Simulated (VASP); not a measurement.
# Al12Cl in VASP: notebook

Runs on Al12Cl. Level: PBEsol. Tasks: single point.

All numbers are computed with VASP 6.6.1; they aren't measurements. Logs are shortened: lines on timing, memory, paths and dates and some standing lists are left out, and cuts for length are marked.

### 1 The cell of the first run

The cell holds a slab with vacuum, 13 atoms: a = 5.728 Å, b = 5.728 Å, c = 16.677 Å, α = 90.00°, β = 90.00°, γ = 60.00°.

### 2 Single point, PBEsol

The input, INCAR:

```
SYSTEM = Al12Cl
  PREC = Accurate
  ENCUT = 400
  EDIFF = 1E-6
  ISMEAR = 0
  SIGMA = 0.05
  LREAL = .FALSE.
  LASPH = .TRUE.
  NELM = 120
  ALGO = Normal
  ISIF = 2
  LWAVE = .FALSE.
  LCHARG = .FALSE.
  GGA = PS
  NBANDS = 34
  GGA_COMPAT = .FALSE.
  NELMDL = -8
```

The input, KPOINTS:

```
regular mesh
0
G
  3 3 1
  0 0 0
```

The input, POSCAR:

```
Al12Cl
1.0
    5.7275650000      0.0000000000      0.0000000000
    2.8637820000      4.9602170000      0.0000000000
    0.0000000000      0.0000000000     16.6765370000
Al Cl
12 1
Direct
    0.1666666208      0.1666667003      0.0599644878
    0.6666667081      0.1666667003      0.0599644878
    0.1666666712      0.6666665995      0.0599644878
    0.6666667585      0.6666665995      0.0599644878
   -0.1642415769      0.3340230881      0.1986379426
    0.3388212822      0.3336993119      0.1939019474
   -0.1637139556      0.8339846825      0.1994995724
    0.3353735794      0.8351515670      0.1974448892
    0.0071627499      0.0005991673      0.3327401246
    0.4911404632      0.0193890711      0.3346788365
    0.0265073283      0.4861087731      0.3357836222
    0.4910166389      0.4905206768      0.3333573991
    0.7611737678      0.6519234945      0.4500256258
```

Potentials or basis: VASP PAW PBE potentials, release 64 (Al, Cl).

Command:

```bash
cat potpaw_PBE.64/Al/POTCAR potpaw_PBE.64/Cl/POTCAR > POTCAR
mpirun -np 1 vasp_std > vasp.out
```

OUTCAR:

```text
SYSTEM = Al12Cl
   PREC = Accurate
   ENCUT = 400
   EDIFF = 1E-6
   ISMEAR = 0
   LREAL = .FALSE.
   LASPH = .TRUE.
   NELM = 120
   ISIF = 2
   GGA = PS
   NELMDL = -8

 ion  position               nearest neighbor table
   1  0.167  0.167  0.060-   6 2.80   8 2.82   5 2.84   2 2.86   4 2.86   3 2.86   3 2.86   2 2.86
                             4 2.86
   2  0.667  0.167  0.060-   6 2.76   5 2.85   7 2.85   1 2.86   4 2.86   3 2.86   3 2.86   4 2.86
                             1 2.86
   3  0.167  0.667  0.060-   6 2.78   8 2.84   7 2.85   4 2.86   1 2.86   2 2.86   2 2.86   1 2.86
                             4 2.86
   4  0.667  0.667  0.060-   8 2.82   5 2.84   3 2.86   1 2.86   2 2.86   2 2.86   3 2.86   1 2.86
                             7 2.86
   5  0.836  0.334  0.199-   9 2.78  12 2.82   1 2.84   4 2.84   6 2.85   2 2.85  11 2.85   8 2.86
                             7 2.86   7 2.87   8 2.87   6 2.88
   6  0.339  0.334  0.194-   2 2.76   3 2.78  12 2.79   1 2.80  10 2.82  11 2.83   5 2.85   7 2.86
                             8 2.86   8 2.87   7 2.87   5 2.88
   7  0.836  0.834  0.199-   9 2.78  10 2.83   3 2.85   2 2.85  11 2.86   6 2.86   8 2.86   5 2.86
                             4 2.86   5 2.87   8 2.87   6 2.87
   8  0.335  0.835  0.197-   9 2.78   4 2.82   1 2.82   3 2.84  12 2.84  10 2.84   5 2.86   7 2.86
                             6 2.86   7 2.87   6 2.87   5 2.87
   9  0.007  0.001  0.333-   5 2.78   7 2.78   8 2.78  10 2.83  11 2.84  12 2.85  12 2.88  11 2.89
                            10 2.90
  10  0.491  0.019  0.335-  11 2.67  13 2.70  12 2.70   6 2.82   9 2.83   7 2.83   8 2.84   9 2.90
                            12 3.03  11 3.06
  11  0.027  0.486  0.336-  13 2.32  10 2.67  12 2.67   6 2.83   9 2.84   5 2.85   7 2.86   9 2.89
                            12 3.05  10 3.06
  12  0.491  0.491  0.333-  11 2.67  10 2.70   6 2.79   5 2.82   8 2.84   9 2.85   9 2.88  13 2.91
                            10 3.03  11 3.05
  13  0.761  0.652  0.450-  11 2.32  10 2.70  12 2.91

  LATTYP: Found a hexagonal cell.
 ALAT       =     5.7275649303
 C/A-ratio  =     2.9116277516

  Lattice vectors:

 A1 = (  -2.8637820000,  -4.9602170000,   0.0000000000)
 A2 = (   5.7275650000,   0.0000000000,   0.0000000000)
 A3 = (   0.0000000000,   0.0000000000,  16.6765370000)

Analysis of symmetry for initial positions (statically):
=====================================================================
 Subroutine PRICEL returns:
 Original cell was already a primitive cell.

 Routine SETGRP: Setting up the symmetry group for a
 hexagonal supercell.

 Subroutine GETGRP returns: Found  1 space group operations
 (whereof  1 operations were pure point group operations)
 out of a pool of 24 trial point group operations.

The static configuration has the point symmetry C_1 .

Analysis of symmetry for dynamics (positions and initial velocities):
=====================================================================
 Subroutine PRICEL returns:
 Original cell was already a primitive cell.

 Routine SETGRP: Setting up the symmetry group for a
 hexagonal supercell.

 Subroutine GETGRP returns: Found  1 space group operations
 (whereof  1 operations were pure point group operations)
 out of a pool of 24 trial point group operations.

The dynamic configuration has the point symmetry C_1 .

 Subroutine INISYM returns: Found  1 space group operations
 (whereof  1 operations are pure point group operations),
 and found     1 'primitive' translations

----------------------------------------------------------------------------------------

                                     Primitive cell

  volume of cell :     473.7798

  direct lattice vectors                    reciprocal lattice vectors
     5.727565000  0.000000000  0.000000000     0.174594265 -0.100802024  0.000000000
     2.863782000  4.960217000  0.000000000     0.000000000  0.201604083  0.000000000
     0.000000000  0.000000000 16.676537000     0.000000000  0.000000000  0.059964488

  length of vectors
     5.727565000  5.727564930 16.676537000     0.201604081  0.201604083  0.059964488

  position of ions in fractional coordinates (direct lattice)
     0.166666621  0.166666700  0.059964488
     0.666666708  0.166666700  0.059964488
     0.166666671  0.666666599  0.059964488
     0.666666758  0.666666599  0.059964488
     0.835758423  0.334023088  0.198637943
     0.338821282  0.333699312  0.193901947
     0.836286044  0.833984683  0.199499572
     0.335373579  0.835151567  0.197444889
     0.007162750  0.000599167  0.332740125
     0.491140463  0.019389071  0.334678836
     0.026507328  0.486108773  0.335783622
     0.491016639  0.490520677  0.333357399
     0.761173768  0.651923494  0.450025626

  ion indices of the primitive-cell ions
   primitive index   ion index
                 1           1
                 2           2
                 3           3
                 4           4
                 5           5
                 6           6
                 7           7
                 8           8
                 9           9
                10          10
                11          11
                12          12
                13          13

----------------------------------------------------------------------------------------

 KPOINTS: regular mesh

Automatic generation of k-mesh.
 Grid dimensions read from file:
 generate k-points for:    3    3    1

 Generating k-lattice:

  Cartesian coordinates                     Fractional coordinates (reciprocal lattice)
     0.058198088 -0.033600675  0.000000000     0.333333333  0.000000000  0.000000000
     0.000000000  0.067201361  0.000000000     0.000000000  0.333333333  0.000000000
     0.000000000  0.000000000  0.059964488     0.000000000  0.000000000  1.000000000

  Length of vectors
     0.067201360  0.067201361  0.059964488

  Shift w.r.t. Gamma in fractional coordinates (k-lattice)
     0.000000000  0.000000000  0.000000000

 Subroutine IBZKPT returns following result:
 ===========================================

 Found      5 irreducible k-points:

 Following reciprocal coordinates:
            Coordinates               Weight
  0.000000  0.000000  0.000000      1.000000
  0.333333  0.000000  0.000000      2.000000
  0.333333  0.333333  0.000000      2.000000
  0.000000  0.333333  0.000000      2.000000
 -0.333333  0.333333  0.000000      2.000000
   k-points           NKPTS =      5   k-points in BZ     NKDIM =      5   number of bands    NBANDS=     34
   number of dos      NEDOS =    301   number of ions     NIONS =     13
   total plane-waves  NPLWV = 179200
   dimension x,y,z NGX =    40 NGY =   40 NGZ =  112
   dimension x,y,z NGXF=    80 NGYF=   80 NGZF=  224
   ions per type =              12   1
   NGX,Y,Z   is equivalent  to a cutoff of  11.61, 11.61, 11.17 a.u.
   NGXF,Y,Z  is equivalent  to a cutoff of  23.22, 23.22, 22.33 a.u.
 SYSTEM =  Al12Cl
   PREC   = accura    normal or accurate (medium, high low for compatibility)
   ISTART =      0    job   : 0-new  1-cont  2-samecut
   ICHARG =      2    charge: 1-file 2-atom 10-const
   ISPIN  =      1    spin polarized calculation?
   LNONCOLLINEAR =      F non collinear calculations
   LSORBIT =      F    spin-orbit coupling
   LASPH  =      T    aspherical Exc in radial PAW
   ENCUT  =  400.0 eV  29.40 Ry    5.42 a.u.   9.34  9.34 27.20*2*pi/ulx,y,z
   NELM   =    120;   NELMIN=  2; NELMDL= -8     # of ELM steps
   EDIFF  = 0.1E-05   stopping-criterion for ELM
   LREAL  =      F    real-space projection
   EDIFFG = 0.1E-04   stopping-criterion for IOM
   NSW    =      0    number of steps for IOM
   IBRION =     -1    ionic relax: 0-MD 1-quasi-New 2-CG
   NFREE  =      0    steps in history (QN), initial steepest desc. (CG)
   ISIF   =      2    stress and relaxation
   ISYM   =      2    0-nonsym 1-usesym 2-fastsym
   POTIM  = 0.5000    time-step for ionic-motion
   TEBEG  =    0.0;   TEEND  =   0.0 temperature during run
   PSTRESS=    0.0 pullay stress
   NELECT =      43.0000    total number of electrons
   NUPDOWN=      -1.0000    fix difference up-down
   EMIN   =  10.00;   EMAX   =-10.00  energy-range for DOS
   EFERMI =   0.00;   METHOD = LEGACY
   ISMEAR =     0;   SIGMA  =   0.05  broadening in eV -4-tet -1-fermi 0-gaus
   EFERMI_NEDOS =   21; number of points for ismear=-14 and -15
   IALGO  =     38    algorithm
   IMIX   =      4    mixing-type and parameters
     AMIX     =   0.40;   BMIX     =  1.00
     AMIX_MAG =   1.60;   BMIX_MAG =  1.00
  volume/ion in A,a.u.               =      36.44       245.94
  Fermi-wavevector in a.u.,A,eV,Ry     =   0.735708  1.390286  7.364374  0.541266
  Thomas-Fermi vector in A             =   1.828970
   LORBIT       =      0    0 simple, 1 ext, 2 COOP (PROOUT), +10 PAW based schemes
   GGA     = PS    functional components
   LHFCALC =     F    Hartree Fock is set to
   AEXX    =    0.0000 exact exchange contribution
   IVDW    =     0    specifies the selected vdW correction
   LEPSILON=     F    determine dielectric tensor
   LRPA    =     F    only Hartree local field effects (RPA)
 non-spin polarized calculation
 Gauss-broadening in eV      SIGMA  =   0.05
  energy-cutoff  :      400.00
  volume of cell :      473.78
 maximum number of plane-waves:      8623
 NGX is ok and might be reduce to    40

 number of electron      42.9999999 magnetization

 Free energy of the ion-electron system (eV)
  ---------------------------------------------------
  ext. energy  EPLUGINS =         0.00000000
  ---------------------------------------------------
  free energy    TOTEN  =       -49.61683407 eV

  energy without entropy =      -49.60547065  energy(sigma->0) =      -49.61115236

 E-fermi :   1.1940     XC(G=0):  -5.6592

 val. band max:        1.1587913720   @ k =   0.3333   0.3333   0.0000
 cond. band min:       1.2067265202   @ k =   0.0000   0.3333   0.0000
 fundamental gap:      0.0479351481
 Fermi energy:         1.1940117957

 k-point     1 :       0.0000    0.0000    0.0000
  band No.  band energies     occupation
      1     -15.2093      2.00000
      2      -9.2615      2.00000
      3      -7.5032      2.00000
      4      -5.0947      2.00000
      5      -4.2129      2.00000
      6      -3.9671      2.00000
[... 25 lines left out ...]
     32       4.5202      0.00000
     33       4.6611      0.00000

 k-point     2 :       0.3333    0.0000    0.0000
  band No.  band energies     occupation
      1     -15.2024      2.00000
      2      -8.6095      2.00000
      3      -6.9065      2.00000
      4      -6.6577      2.00000
      5      -5.2241      2.00000
      6      -4.8292      2.00000
[... 25 lines left out ...]
     32       4.6628      0.00000
     33       4.7032      0.00000

 k-point     3 :       0.3333    0.3333    0.0000
  band No.  band energies     occupation
      1     -15.2029      2.00000
      2      -8.6078      2.00000
      3      -6.8944      2.00000
      4      -6.6578      2.00000
      5      -5.1731      2.00000
      6      -4.8323      2.00000
[... 25 lines left out ...]
     32       4.6783      0.00000
     33       4.7611      0.00000

 k-point     4 :       0.0000    0.3333    0.0000
  band No.  band energies     occupation
      1     -15.2026      2.00000
      2      -8.6088      2.00000
      3      -6.9000      2.00000
      4      -6.6596      2.00000
      5      -5.2036      2.00000
      6      -4.8438      2.00000
[... 25 lines left out ...]
     32       4.6723      0.00000
     33       4.7070      0.00000

 k-point     5 :      -0.3333    0.3333    0.0000
  band No.  band energies     occupation
      1     -15.1993      2.00000
      2      -7.3999      2.00000
      3      -7.2990      2.00000
      4      -7.2291      2.00000
      5      -5.8327      2.00000
      6      -5.6720      2.00000
[... 25 lines left out ...]
     32       4.6535      0.00000
     33       4.7353      0.00000
 [bands above 33 left out]

------------------------ aborting loop because EDIFF is reached ----------------------------------------

  FORCE on cell =-STRESS in cart. coord.  units (eV):
  Direction    XX          YY          ZZ          XY          YZ          ZX
  --------------------------------------------------------------------------------------
  -------------------------------------------------------------------------------------
  Total       -2.8880602     -3.2391464      0.1133215     -0.0592901      0.1175472     -0.2134081
  in kB       -9.7665292    -10.9537943      0.3832183     -0.2005010      0.3975085     -0.7216806
  external PRESSURE =      -6.7790351 kB  Pullay stress =       0.0000000 kB

 VOLUME and BASIS-vectors are now :
 -----------------------------------------------------------------------------
  energy-cutoff  :      400.00
  volume of cell :      473.78
      direct lattice vectors                 reciprocal lattice vectors
     5.727565000  0.000000000  0.000000000     0.174594265 -0.100802024  0.000000000
     2.863782000  4.960217000  0.000000000     0.000000000  0.201604083  0.000000000
     0.000000000  0.000000000 16.676537000     0.000000000  0.000000000  0.059964488

 POSITION                                       TOTAL-FORCE (eV/Angst)
 -----------------------------------------------------------------------------------
      1.43189      0.82670      1.00000        -0.075219     -0.010610     -0.097364
      4.29567      0.82670      1.00000         0.102831     -0.110091     -0.181545
      2.86378      3.30681      1.00000        -0.073105      0.114248     -0.130788
      5.72757      3.30681      1.00000        -0.019067      0.012155      0.295052
      5.74343      1.65683      3.31259         0.040670      0.014362      0.057279
      2.89626      1.65522      3.23361         0.029234     -0.006534      0.001360
      7.17823      4.13674      3.32696         0.020242     -0.012203      0.062236
      4.31257      4.14253      3.29270         0.029888      0.015575     -0.037117
      0.04274      0.00297      5.54895         0.032673     -0.015179      0.027961
      2.86856      0.09617      5.58128         0.028057     -0.039801      0.059257
      1.54393      2.41121      5.59971         0.022354     -0.019911      0.068273
      4.21707      2.43309      5.55925        -0.016801     -0.029778     -0.031517
      6.22664      3.23368      7.50487        -0.121756      0.087767     -0.093086
 -----------------------------------------------------------------------------------
    total drift:                               -0.000238      0.000251      0.000755

  FREE ENERGIE OF THE ION-ELECTRON SYSTEM (eV)
  ---------------------------------------------------
  free  energy   TOTEN  =       -49.6168340704 eV

  energy  without entropy=      -49.6054706545  energy(sigma->0) =      -49.61115236
```

Run time: 4.2 min. Hardware: 1 thread of Intel Xeon 8259CL, shared host; peak memory 0.42 GiB.

What came out:

| Property | Result |
| --- | --- |
| Free energy | -49.6168 eV |
| Largest force | 0.296 eV/Å |
| Band gap on the k mesh | zero (an odd number of electrons rules out a gap without spin polarisation) |

Forces in eV/Å, atoms in the order of the input:
```
Al  -0.075 -0.011 -0.097
Al   0.103 -0.110 -0.182
Al  -0.073  0.114 -0.131
Al  -0.019  0.012  0.295
Al   0.041  0.014  0.057
Al   0.029 -0.007  0.001
Al   0.020 -0.012  0.062
Al   0.030  0.016 -0.037
Al   0.033 -0.015  0.028
Al   0.028 -0.040  0.059
Al   0.022 -0.020  0.068
Al  -0.017 -0.030 -0.032
Cl  -0.122  0.088 -0.093
```

Caveat: the k points lie up to 0.42 Å⁻¹ apart, too coarse for converged energies and pressures of a metal; there is no dipole correction, which matters where the two faces differ; the PAW data sets were made with another functional, which shifts forces and pressure a little.

(Part 1 of 2 ends here.)

The gap in the log of VASP goes by the Fermi energy; the results here count the filled bands.